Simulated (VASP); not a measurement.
# Li (Fm-3m) in VASP: further runs

The runs below take Li through single point, relaxation of cell and atoms, with LDA.

All numbers are computed with VASP 6.6.1; they aren't measurements. Logs are shortened: lines on timing, memory, paths and dates and some standing lists are left out, and cuts for length are marked.

## Step 1: The cell of the first run

The structure is cubic, space group Fm-3m (No. 225). Conventional cell: a = 3.178 Å, b = 3.178 Å, c = 3.178 Å, α = 90.00°, β = 90.00°, γ = 90.00°. Li (site symmetry m-3m) has 12 Li at 2.25 Å within 3.0 Å.

This isn't the form of Li at room conditions, which is bcc.

## Step 2: Single point, LDA

Contents of INCAR:

```
SYSTEM = Li
ALGO = Normal
EDIFF = 1E-6
ENCUT = 750
GGA = CA
GGA_COMPAT = .FALSE.
ISIF = 2
ISMEAR = -1
LASPH = .TRUE.
LCHARG = .TRUE.
LELF = .TRUE.
LREAL = .FALSE.
LVHAR = .TRUE.
LWAVE = .FALSE.
NBANDS = 8
NELM = 120
PREC = Accurate
SIGMA = 0.1
```

Contents of KPOINTS:

```
k-points
0
G
  21 21 21
  0 0 0
```

Contents of POSCAR:

```
Li
1.0
    0.0000000000      1.5892380309      1.5892380309
    1.5892380309      0.0000000000      1.5892380309
    1.5892380309      1.5892380309      0.0000000000
Li
1
Direct
    0.0000000000      0.0000000000      0.0000000000
```

Potentials or basis: VASP PAW LDA potentials, release 64 (Li_sv).

Launch:

```console
$ cat potpaw_LDA.64/Li_sv/POTCAR > POTCAR
$ mpirun -np 1 vasp_std > vasp.out
```

OUTCAR:

```text
SYSTEM = Li
   EDIFF = 1E-6
   ENCUT = 750
   GGA = CA
   ISIF = 2
   ISMEAR = -1
   LASPH = .TRUE.
   LREAL = .FALSE.
   NELM = 120
   PREC = Accurate

 ion  position               nearest neighbor table
   1  0.000  0.000  0.000-

  LATTYP: Found a face centered cubic cell.
 ALAT       =     3.1784760618

  Lattice vectors:

 A1 = (   0.0000000000,   1.5892380309,   1.5892380309)
 A2 = (   1.5892380309,   0.0000000000,   1.5892380309)
 A3 = (   1.5892380309,   1.5892380309,   0.0000000000)

Analysis of symmetry for initial positions (statically):
=====================================================================
 Subroutine PRICEL returns:
 Original cell was already a primitive cell.

 Routine SETGRP: Setting up the symmetry group for a
 face centered cubic supercell.

 Subroutine GETGRP returns: Found 48 space group operations
 (whereof 48 operations were pure point group operations)
 out of a pool of 48 trial point group operations.

The static configuration has the point symmetry O_h .

Analysis of symmetry for dynamics (positions and initial velocities):
=====================================================================
 Subroutine PRICEL returns:
 Original cell was already a primitive cell.

 Routine SETGRP: Setting up the symmetry group for a
 face centered cubic supercell.

 Subroutine GETGRP returns: Found 48 space group operations
 (whereof 48 operations were pure point group operations)
 out of a pool of 48 trial point group operations.

The dynamic configuration has the point symmetry O_h .

 Subroutine INISYM returns: Found 48 space group operations
 (whereof 48 operations are pure point group operations),
 and found     1 'primitive' translations

----------------------------------------------------------------------------------------

                                     Primitive cell

  volume of cell :       8.0278

  direct lattice vectors                    reciprocal lattice vectors
     0.000000000  1.589238031  1.589238031    -0.314616181  0.314616181  0.314616181
     1.589238031  0.000000000  1.589238031     0.314616181 -0.314616181  0.314616181
     1.589238031  1.589238031  0.000000000     0.314616181  0.314616181 -0.314616181

  length of vectors
     2.247521977  2.247521977  2.247521977     0.544931210  0.544931210  0.544931210

  position of ions in fractional coordinates (direct lattice)
[... 76 lines left out ...]
   NELM   =    120;   NELMIN=  2; NELMDL= -5     # of ELM steps
   EDIFF  = 0.1E-05   stopping-criterion for ELM
   LREAL  =      F    real-space projection
   EDIFFG = 0.1E-04   stopping-criterion for IOM
   NSW    =      0    number of steps for IOM
   IBRION =     -1    ionic relax: 0-MD 1-quasi-New 2-CG
   NFREE  =      0    steps in history (QN), initial steepest desc. (CG)
   ISIF   =      2    stress and relaxation
   ISYM   =      2    0-nonsym 1-usesym 2-fastsym
   POTIM  = 0.5000    time-step for ionic-motion
   TEBEG  =    0.0;   TEEND  =   0.0 temperature during run
   PSTRESS=    0.0 pullay stress
   NELECT =       3.0000    total number of electrons
   NUPDOWN=      -1.0000    fix difference up-down
   EMIN   =  10.00;   EMAX   =-10.00  energy-range for DOS
   EFERMI =   0.00;   METHOD = LEGACY
   ISMEAR =    -1;   SIGMA  =   0.10  broadening in eV -4-tet -1-fermi 0-gaus
   EFERMI_NEDOS =   21; number of points for ismear=-14 and -15
   IALGO  =     38    algorithm
   IMIX   =      4    mixing-type and parameters
     AMIX     =   0.40;   BMIX     =  1.00
     AMIX_MAG =   1.60;   BMIX_MAG =  1.00
  volume/ion in A,a.u.               =       8.03        54.17
  Fermi-wavevector in a.u.,A,eV,Ry     =   1.179188  2.228342 18.918681  1.390484
  Thomas-Fermi vector in A             =   2.315503
   LORBIT       =      0    0 simple, 1 ext, 2 COOP (PROOUT), +10 PAW based schemes
   GGA     = CA    functional components
   LHFCALC =     F    Hartree Fock is set to
   AEXX    =    0.0000 exact exchange contribution
   IVDW    =     0    specifies the selected vdW correction
   LEPSILON=     F    determine dielectric tensor
   LRPA    =     F    only Hartree local field effects (RPA)
 non-spin polarized calculation
  energy-cutoff  :      750.00
  volume of cell :        8.03
 maximum number of plane-waves:       383
   NGX =  9   NGY =  9   NGZ =  9

 number of electron       3.0000000 magnetization

 Free energy of the ion-electron system (eV)
  ---------------------------------------------------
  ext. energy  EPLUGINS =         0.00000000
  ---------------------------------------------------
  free energy    TOTEN  =        -1.07687133 eV

  energy without entropy =       -1.06485693  energy(sigma->0) =       -1.07086413

 E-fermi :   4.5507     XC(G=0):  -9.9502

 val. band max:        4.5073201117   @ k =  -0.2381   0.2857   0.0476
 cond. band min:       4.5705569835   @ k =   0.4762   0.1905   0.0000
 fundamental gap:      0.0632368718
 Fermi energy:         4.5506610041

 k-point     1 :       0.0000    0.0000    0.0000
  band No.  band energies     occupation
      1     -40.3550      2.00000
      2       0.8420      2.00000
      3      31.4783      0.00000
      4      31.4783      0.00000
      5      31.4783      0.00000
      6      37.5711      0.00000
      7      37.5711      0.00000
      8      37.5711      0.00000
[... 243 lines left out ...]
 k-point    24 :      -0.3810    0.0476    0.0000
  band No.  band energies     occupation
      1     -39.9223      2.00000
      2       3.3201      1.99999
      3      13.9745      0.00000
      4      27.1436      0.00000
      5      28.5922      0.00000
      6      33.8633      0.00000
      7      35.0020      0.00000
      8      38.7082      0.00000

 [... further k-points ...]

------------------------ aborting loop because EDIFF is reached ----------------------------------------

  FORCE on cell =-STRESS in cart. coord.  units (eV):
  Direction    XX          YY          ZZ          XY          YZ          ZX
  --------------------------------------------------------------------------------------
  -------------------------------------------------------------------------------------
  Total        2.7188135      2.7188135      2.7188135     -0.0000000      0.0000000      0.0000000
  in kB      542.6166913    542.6166913    542.6166913     -0.0000000      0.0000000      0.0000000
  external PRESSURE =     542.6166913 kB  Pullay stress =       0.0000000 kB

 VOLUME and BASIS-vectors are now :
 -----------------------------------------------------------------------------
  energy-cutoff  :      750.00
  volume of cell :        8.03
      direct lattice vectors                 reciprocal lattice vectors
     0.000000000  1.589238031  1.589238031    -0.314616181  0.314616181  0.314616181
     1.589238031  0.000000000  1.589238031     0.314616181 -0.314616181  0.314616181
     1.589238031  1.589238031  0.000000000     0.314616181  0.314616181 -0.314616181

 POSITION                                       TOTAL-FORCE (eV/Angst)
 -----------------------------------------------------------------------------------
      0.00000      0.00000      0.00000         0.000000      0.000000      0.000000
 -----------------------------------------------------------------------------------
    total drift:                                0.000000      0.000000      0.000000

  FREE ENERGIE OF THE ION-ELECTRON SYSTEM (eV)
  ---------------------------------------------------
  free  energy   TOTEN  =        -1.0768713286 eV

  energy  without entropy=       -1.0648569337  energy(sigma->0) =       -1.07086413
```

OSZICAR:

```text
N       E                     dE             d eps       ncg     rms          rms(c)
DAV:   1     0.118918263911E+01    0.11892E+01   -0.10810E+03  4840   0.371E+02
DAV:   2    -0.101089812143E+01   -0.22001E+01   -0.20685E+01  6776   0.366E+01
DAV:   3    -0.103338165057E+01   -0.22484E-01   -0.22480E-01  5104   0.314E+00
DAV:   4    -0.103357133555E+01   -0.18968E-03   -0.18968E-03  7224   0.144E-01
DAV:   5    -0.103357193368E+01   -0.59812E-06   -0.59839E-06  5312   0.305E-03    0.148E+00
DAV:   6    -0.105982958177E+01   -0.26258E-01   -0.42324E-03  5312   0.347E-01    0.945E-01
DAV:   7    -0.107691378917E+01   -0.17084E-01   -0.11934E-02  5224   0.570E-01    0.507E-02
DAV:   8    -0.107686997905E+01    0.43810E-04   -0.12412E-04  6072   0.603E-02    0.124E-02
DAV:   9    -0.107687108786E+01   -0.11088E-05   -0.33086E-06  5344   0.184E-02    0.114E-03
DAV:  10    -0.107687132855E+01   -0.24069E-06   -0.29416E-07  5096   0.463E-03
   1 F= -.10768713E+01 E0= -.10708641E+01  d E =-.120144E-01
```

Wall time 17 s (1 thread of Intel Xeon (Emerald Rapids), shared host); peak memory 0.13 GiB.

What came out:

| Quantity | Value |
| --- | --- |
| Free energy | -1.0769 eV |
| Pressure | 54.3 GPa |
| Band gap on the k mesh | zero (an odd number of electrons rules out a gap without spin polarisation) |

Caveat: the cell stands under pressure.

(Part 1 of 2 ends here.)

The gap in the log of VASP goes by the Fermi energy; the results here count the filled bands.